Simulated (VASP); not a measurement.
A run of VASP 6.6.1:

INCAR

```
SYSTEM = GaAs
ALGO = Normal
EDIFF = 1E-8
ENCUT = 520
GGA = CA
ISIF = 2
ISMEAR = -1
LASPH = .TRUE.
LCHARG = .FALSE.
LEFG = .TRUE.
LREAL = .FALSE.
LWAVE = .FALSE.
NBANDS = 16
NELM = 60
PREC = Accurate
SIGMA = 0.05
```

The input KPOINTS:

```
k-points
0
G
  11 11 11
  0 0 0
```

Contents of POSCAR:

```
GaAs
1.0
    0.0000000000      2.8268500000      2.9116555000
    2.8268500000      0.0000000000      2.9116555000
    2.8268500000      2.8268500000      0.0000000000
Ga As
1 1
Direct
    0.0000000000      0.0000000000      0.0000000000
    0.7500000000      0.7500000000      0.7500000000
```

Potentials or basis: VASP PAW LDA potentials, release 64 (Ga_d, As).

Command:

```console
$ cat potpaw_LDA.64/Ga_d/POTCAR potpaw_LDA.64/As/POTCAR > POTCAR
$ mpirun -np 1 vasp_std > vasp.out
```

Hardware: 1 thread of AMD EPYC 7R43 64-Core Processor (Zen 3), with other jobs on the host.

How long does it take, and how much memory?

Run time: 110 s on 1 thread of AMD EPYC 7R43 64-Core Processor (Zen 3), on a shared host, peak memory 0.19 GiB. Counts: scf iterations 13, k points 126.
